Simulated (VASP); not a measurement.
Wanted: the native input for a VASP 6.6.1 run.

```
Task                   : electric field gradients
Functional             : LDA
Potentials or basis    : VASP PAW LDA potentials, release 64 (Li_sv, Pd)
Cutoff                 : 520 eV
k mesh                 : 11 × 11 × 15
Occupations            : fermi-dirac, width 0.08 eV
Spin                   : no spin polarisation
Dipole correction      : no
Further INCAR settings : ALGO = Normal; EDIFF = 1e-08; NBANDS = 15
```

The structure of Li2Pd lies in POSCAR:

```
Li2Pd
1.0
    4.2125639578      0.0000000000      0.0000000000
   -2.1062819789      3.6481874025      0.0000000000
    0.0000000000      0.0000000000      2.7227631424
Li Pd
2 1
Direct
    0.3333333333      0.6666666667      0.5000000000
    0.6666666667      0.3333333333      0.5000000000
    0.0000000000      0.0000000000      0.0000000000
```

These files were run (other wordings do the same):

INCAR

```
SYSTEM = Li2Pd
ALGO = Normal ; EDIFF = 1E-8
ENCUT = 520 ; ISIF = 2
ISMEAR = -1 ; LASPH = .True.
LCHARG = .False. ; LEFG = .True.
LREAL = .False. ; LWAVE = .False.
NBANDS = 15 ; NELM = 100
PREC = Accurate ; SIGMA = 0.08
```

KPOINTS

```
k-points
0
Gamma
  11 11 15
  0 0 0
```

Potentials or basis: VASP PAW LDA potentials, release 64 (Li_sv, Pd).

Command:

```sh
$ cat potpaw_LDA.64/Li_sv/POTCAR potpaw_LDA.64/Pd/POTCAR > POTCAR
$ mpirun -np 1 vasp_std > vasp.out
```

Results of the run:

```
Band gap on the k mesh                  : zero (bands 8 and 9 overlap by 2.30 eV)
Largest electric field gradient by atom : Li +0.0; Pd -82.8 V/Å²
```

Caveat: without QUAD_EFG the Cq values of the log hold for a quadrupole moment of 1 mb, not for the nuclei.

It took 49 s on 1 thread of Oxide Virtual Turin-like Processor (shared host), peak memory 0.16 GiB.
